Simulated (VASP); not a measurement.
A run of VASP 6.6.1 is set up as follows.

INCAR

```
SYSTEM = Co
ALGO     = Normal         ! electronic algorithm
EDIFF    = 1E-6           ! SCF threshold, eV
ENCUT    = 520            ! plane-wave cutoff, eV
GGA      = PE             ! functional
GGA_COMPAT= .FALSE.      
ISIF     = 2              ! what is computed and relaxed
ISMEAR   = -1             ! smearing method
ISPIN    = 2              ! spin polarisation
LASPH    = .TRUE.         ! aspherical terms in the spheres
LCHARG   = .TRUE.         ! write CHGCAR
LELF     = .TRUE.         ! ELF
LMAXMIX  = 4              ! l up to which the mixer works
LORBIT   = 11             ! projections on sites
LREAL    = .FALSE.        ! projectors in reciprocal space
LVHAR    = .TRUE.       
LWAVE    = .FALSE.        ! write WAVECAR
MAGMOM   = 3.3            ! initial moments
NBANDS   = 14             ! bands
NELM     = 200            ! most SCF steps
PREC     = Accurate       ! precision mode
SIGMA    = 0.1            ! smearing width, eV
```

The input KPOINTS:

```
k-points
0
G
  1 1 1
  0 0 0
```

Contents of POSCAR:

```
Co
1.0
    8.5000000000      0.0000000000      0.0000000000
    0.0000000000      8.5000000000      0.0000000000
    0.0000000000      0.0000000000      8.5000000000
Co
1
Direct
    0.0000000000      0.0000000000      0.0000000000
```

Potentials or basis: VASP PAW PBE potentials, release 64 (Co).

Command:

```sh
$ cat potpaw_PBE.64/Co/POTCAR > POTCAR
$ mpirun -np 1 vasp_gam > vasp.out
```

Question: What does it give for the net moment?

Answer: 3.00 μB per cell.

Question: Estimate the site moments.

Answer: Co +2.48 μB.

Run time: the PBE single point behind this took 1.8 min of wall time on one MPI rank of AMD EPYC 7R43 (Zen 3). The host was shared with other jobs, which can slow a run.
